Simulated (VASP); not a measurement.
Ti3Al5, 8 atoms in the cell. Symmetry: P4/mmm, No. 123, tetragonal system. The conventional cell has a = 3.883 Å, b = 3.883 Å, c = 8.297 Å, α = 90.00°, β = 90.00°, γ = 90.00°. Within 3.6 Å of Ti (site symmetry 4/mmm) lie 4 Ti at 2.75 Å and 8 Al at 2.83 Å. Within 3.6 Å of Ti (site symmetry 4/mmm) lie 12 Al at 2.75 to 2.86 Å. Within 3.6 Å of Ti (site symmetry 4/mmm) lie 4 Ti at 2.75 Å and 8 Al at 2.83 Å. Within 3.6 Å of Al (site symmetry 2mm) lie 6 Al at 2.75 to 2.86 Å and 6 Ti at 2.83 to 2.86 Å. Al (site symmetry 4/mmm) has 4 Ti at 2.75 Å and 8 Al at 2.86 Å within 3.6 Å. 

* Program: VASP 6.6.1
* Task: single point
* Functional: PBEsol
* Potentials or basis: VASP PAW PBE potentials, release 64 (Ti_sv, Al)
* Cutoff: 520 eV
* k mesh: 10 × 10 × 4
* Occupations: gaussian, width 0.15 eV
* Spin: no spin polarisation
* Dipole correction: no
* Further INCAR settings: ALGO = Fast; EDIFF = 1e-07; NBANDS = 36

Potentials or basis: VASP PAW PBE potentials, release 64 (Ti_sv, Al).

Command:

```console
$ cat potpaw_PBE.64/Ti_sv/POTCAR potpaw_PBE.64/Al/POTCAR > POTCAR
$ mpirun -np 1 vasp_std > vasp.out
```

Hardware: 1 thread of Oxide Virtual Turin-like Processor, on a shared host.

Question: How long does it take, and how much memory?

Answer: It took 27 min on 1 thread of Oxide Virtual Turin-like Processor, with other jobs on the host, peak memory 0.34 GiB. Counts: scf iterations 45, k points 63.
